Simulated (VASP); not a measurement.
Crystal: NaTi3.

```
Na Ti
1.0
     3.97584    0.00000    0.00000
     0.00000    3.97584    0.00000
     0.00000    0.00000    3.97584
Na Ti
1 3
Direct
  0.00000 0.00000 0.00000
  0.00000 0.50000 0.50000
  0.50000 0.00000 0.50000
  0.50000 0.50000 0.00000
```

```yaml
Program: VASP 6.6.1
Task: relaxation of cell and atoms
Functional: PBE
Potentials_or_basis: VASP PAW PBE potentials, release 64 (Na_pv, Ti_sv)
Cutoff: 550 eV
k_mesh: 4 × 4 × 4
Occupations: gaussian, width 0.1 eV
Spin: no spin polarisation
```

At the start: pressure 17.2 GPa; volume 15.71 Å³/atom.

Question: How do energy, volume and symmetry change on relaxing?

Answer: Over 3 steps the energy falls by 145.9 meV/atom and the volume is 18.81 Å³/atom (+19.7 %); space group Pm-3m (No. 221, to 0.1 Å) before and after.

Step by step:
```
step  energy change (eV)  largest force (eV/Å)  pressure (GPa)  volume (Å³)
   1              0.0000                0.0000           17.15        62.85
   2             -0.5396                0.0000           -3.33        79.42
   3             -0.5837                0.0000            0.11        75.22
```

Final structure:
```yaml
crystal:
  lattice:
    - [4.22136, 0.00000, 0.00000]
    - [0.00000, 4.22136, 0.00000]
    - [0.00000, 0.00000, 4.22136]
  atoms:
    - { symbol: Na, position: [0.00000, 0.00000, 0.00000] }
    - { symbol: Ti, position: [0.00000, 0.50000, 0.50000] }
    - { symbol: Ti, position: [0.50000, 0.00000, 0.50000] }
    - { symbol: Ti, position: [0.50000, 0.50000, 0.00000] }
```

Caveat: the k points lie up to 0.37 Å⁻¹ apart in the final cell, too coarse for converged energies and pressures of a metal; the volume moved by over 15 % at a fixed basis, so the end points are rough.

Timing: the PBE cell relaxation behind this (4 atoms in its input) took 48 s of wall time on 4 MPI ranks of Intel Xeon 6975P-C (Granite Rapids). Command: `mpirun -np 4 vasp_std > vasp.out`. The host was shared with other jobs.
